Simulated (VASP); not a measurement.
Wanted: the native input for a VASP 6.6.1 run.

```
Task                   : single point
Functional             : PBE
Potentials or basis    : VASP PAW PBE potentials, release 64 (Sn_d, Te, O)
Cutoff                 : 600 eV
k mesh                 : 6 × 6 × 6
Occupations            : gaussian, width 0.1 eV
Spin                   : no spin polarisation
Dipole correction      : no
Further INCAR settings : ALGO = Normal; EDIFF = 1e-06; NBANDS = 35
```

The structure of Sn2Te3O lies in POSCAR:

```
Sn2Te3O
1.0
    3.5096076893      2.0262729442      3.6886755827
   -3.5096076893      2.0262729442      3.6886755827
    0.0000000000     -4.0525458883      3.6886755827
Sn Te O
2 3 1
Direct
    0.1336987417      0.1336987417      0.1336987417
    0.8663012583      0.8663012583      0.8663012583
    0.0000000000      0.5000000000      0.5000000000
    0.5000000000      0.0000000000      0.5000000000
    0.5000000000      0.5000000000      0.0000000000
    0.5000000000      0.5000000000      0.5000000000
```

The cell was generated, and may not be a known phase.

The input as run:

INCAR

```
  PREC = Accurate
  ENCUT = 600
  EDIFF = 1E-6
  ISMEAR = 0
  SIGMA = 0.1
  LREAL = F
  LASPH = T
  NELM = 120
  ALGO = Normal
  ISIF = 2
  LWAVE = F
  LCHARG = F
  GGA = PE
  NBANDS = 35
  GGA_COMPAT = F
```

KPOINTS

```
regular mesh
0
Gamma
  6 6 6
```

Potentials or basis: VASP PAW PBE potentials, release 64 (Sn_d, Te, O).

Run with:

```console
$ cat potpaw_PBE.64/Sn_d/POTCAR potpaw_PBE.64/Te/POTCAR potpaw_PBE.64/O/POTCAR > POTCAR
$ mpirun -np 1 vasp_std > vasp.out
```

Results of the run:

```json
{"Pressure": "-0.1 GPa", "Largest force": "0.009 eV/Å", "Band gap on the k mesh": "zero (bands 26 and 27 overlap by 0.80 eV)"}
```

Caveat: spin-orbit coupling is left out, which moves the levels of the heavy elements.

Run time: 8.1 min on 1 thread of Oxide Virtual Turin-like Processor, with other jobs on the host, peak memory 0.4 GiB.
